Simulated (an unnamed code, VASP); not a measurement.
## One calculation of In4P5, two programs

The input INCAR:

```
SYSTEM = In4P5
  PREC = Accurate
  ENCUT = 520
  EDIFF = 1E-6
  ISMEAR = 0
  SIGMA = 0.05
  LREAL = .False.
  LASPH = .True.
  NELM = 60
  ALGO = Fast
  ISIF = 2
  LWAVE = .False.
  LCHARG = .False.
  LDIPOL = .True.
  IDIPOL = 3
  DIPOL = 0.5 0.5 0.500
  GGA = PS
  NBANDS = 48
```

Contents of KPOINTS:

```
regular mesh
0
Gamma
  8 8 1
  0 0 0
```

POSCAR

```
In4P5
1.0
    4.2144047934      0.0000000000      0.0000000000
    0.0000000000      4.2144047934      0.0000000000
    0.0000000000      0.0000000000     26.9201368324
P In
5 4
Direct
    0.0000000000      0.5000000000      0.2786018528
    0.5000000000      0.0000000000      0.3893009264
    0.0000000000      0.5000000000      0.5000000000
    0.5000000000      0.0000000000      0.6106990736
    0.0000000000      0.5000000000      0.7213981472
    0.5000000000      0.5000000000      0.3339513896
    0.0000000000      0.0000000000      0.4446504632
    0.5000000000      0.5000000000      0.5553495368
    0.0000000000      0.0000000000      0.6660486104
```

Input for the unnamed code:

```yaml
crystal:
  lattice:
    - [4.2144047934, 0.0, 0.0]
    - [0.0, 4.2144047934, 0.0]
    - [0.0, 0.0, 26.9201368324]
  atoms:
    - { symbol: P, position: [0.0, 0.5, 0.2786018528] }
    - { symbol: In, position: [0.5, 0.5, 0.3339513896] }
    - { symbol: P, position: [0.5, 0.0, 0.3893009264] }
    - { symbol: In, position: [0.0, 0.0, 0.4446504632] }
    - { symbol: P, position: [0.0, 0.5, 0.5] }
    - { symbol: In, position: [0.5, 0.5, 0.5553495368] }
    - { symbol: P, position: [0.5, 0.0, 0.6106990736] }
    - { symbol: In, position: [0.0, 0.0, 0.6660486104] }
    - { symbol: P, position: [0.0, 0.5, 0.7213981472] }
basis:
  ecutwfc: 420
kpoints:
  mp_grid: { grid: [8, 8, 1] }
hamiltonian:
  xc: pbesol
scf:
  occupations: { method: gaussian, width: 0.05 }
output:
  forces: true
  stress: true
  eigenvalues: true
  write_density: true
  write_potential: true
  elf: true
  volumetric_format: npy
efield:
  axis: 3
  dipole_correction: true
  ramp_width: 0.04
```

Alike in both runs: task single point; functional PBEsol; k mesh 8 × 8 × 1; occupations gaussian, width 0.05 eV; no spin polarisation.

|  | VASP | unnamed code |
| --- | --- | --- |
| version | VASP 6.6.1 | unnamed code |
| potentials or method | VASP PAW PBE potentials, release 64 (P, In_d) | scalar-relativistic, plane waves, PAW |
| plane-wave cutoff (eV) | 520 | 420 |
| valence electrons in the cell | 77 | 77 |

```tsv
	VASP	unnamed code	unnamed code less VASP
gap on the k mesh at the Fermi level (eV)	none	none	-
rms of the force components (eV/Å)	0.162	0.162	0.0000
```

VASP's potentials were made for PBE, not for PBEsol. A gap of «none» marks a metal or a gap that the smearing closes. The unnamed code's warnings: xc potential rough in thin density.

How long it took:

|  | unnamed code | VASP |
| --- | --- | --- |
| wall time | 77 s | not given |
| run on | 1 thread | 1 core |
| processor | Intel Xeon at 2.7 GHz | virtual AMD Turin |
| launch command | `dft run input.yaml --threads 1 --pin off --max-ram 2560MiB --backend cpu --events-out ev --progress --plain --runs-dir out` | `mpirun -np 1 vasp_std > vasp.out` |

Each time is that of a single run on a host shared with other jobs, which can slow it. A run may also have computed things that aren't shown. The unnamed code was a development build.
